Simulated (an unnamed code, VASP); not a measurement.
# One calculation of CsIr2, two programs

Contents of INCAR:

```
SYSTEM = CsIr2
ALGO = Fast
EDIFF = 1E-7
EDIFFG = -0.01
ENCUT = 600
GGA = PE
IBRION = 2
ISIF = 3
ISMEAR = 0
LASPH = .True.
LCHARG = .False.
LREAL = .False.
LWAVE = .False.
NELM = 100
NSW = 100
PREC = Accurate
SIGMA = 0.1
```

Contents of KPOINTS:

```
k-points
0
Gamma
  8 8 8
  0 0 0
```

The input POSCAR:

```
CsIr2
1.0
    0.0000000000      4.0076587548      4.0076587548
    4.0076587548      0.0000000000      4.0076587548
    4.0076587548      4.0076587548      0.0000000000
Cs Ir
2 4
Direct
    0.5000000000      0.5000000000      0.5000000000
    0.7500000000      0.7500000000      0.7500000000
    0.1250000000      0.1250000000      0.1250000000
    0.6250000000      0.1250000000      0.1250000000
    0.1250000000      0.1250000000      0.6250000000
    0.1250000000      0.6250000000      0.1250000000
```

Input for the unnamed code:

```yaml
crystal:
  lattice:
    - [0.0, 4.0076587548, 4.0076587548]
    - [4.0076587548, 0.0, 4.0076587548]
    - [4.0076587548, 4.0076587548, 0.0]
  atoms:
    - { symbol: Cs, position: [0.5, 0.5, 0.5] }
    - { symbol: Cs, position: [0.75, 0.75, 0.75] }
    - { symbol: Ir, position: [0.125, 0.125, 0.125] }
    - { symbol: Ir, position: [0.625, 0.125, 0.125] }
    - { symbol: Ir, position: [0.125, 0.125, 0.625] }
    - { symbol: Ir, position: [0.125, 0.625, 0.125] }
basis:
  ecutwfc: 420
kpoints:
  mp_grid: { grid: [8, 8, 8] }
hamiltonian:
  xc: pbe
scf:
  occupations: { method: gaussian, width: 0.1 }
output:
  forces: true
  stress: true
  eigenvalues: true
relax:
  adjacent_minimum: "off"
  f_tol: 0.01
  max_steps: 80
  cell: { stress_tol: 0.05 }
```

Alike in both runs: task relaxation of cell and atoms; functional PBE; k mesh 8 × 8 × 8; occupations gaussian, width 0.1 eV; no spin polarisation.

|  | VASP | unnamed code |
| --- | --- | --- |
| version | VASP 6.6.1 | unnamed code |
| potentials or method | VASP PAW PBE potentials, release 64 (Cs_sv, Ir) | scalar-relativistic, plane waves, PAW |
| plane-wave cutoff (eV) | 600 | 420 |
| valence electrons in the cell | 54 | 86 |

```csv
,VASP,unnamed code,unnamed code less VASP
"gap on the k mesh at the Fermi level, each at its own relaxed structure (eV)",none,none,-
relaxed volume (Å³/atom),21.57,21.43,-0.144
relaxed length of the cell vector where the two differ most in proportion (Å),5.678,5.665,-0.0127
```

A gap of «none» marks a metal or a gap that the smearing closes. VASP's potentials hold 54 valence electrons a cell and the unnamed code's 86, so a difference there can come from the potentials and not from the codes.

Spin-orbit coupling is off throughout.

Run times:

|  | unnamed code | VASP |
| --- | --- | --- |
| wall time | 44 s | not given |
| run on | 1 thread | 1 core |
| processor | Arm Neoverse V2 | Intel Xeon Platinum 8259CL (Skylake/Cascade Lake) |
| launch command | `dft run input.yaml --threads 1 --pin off --max-ram 2560MiB --backend cpu --events-out ev --progress --plain --runs-dir out` | `mpirun -np 1 vasp_std > vasp.out` |

Each time is that of a single run on a shared host, so it is rough. The unnamed code's time covers its whole relaxation, of 4 steps. The unnamed code was a development build.
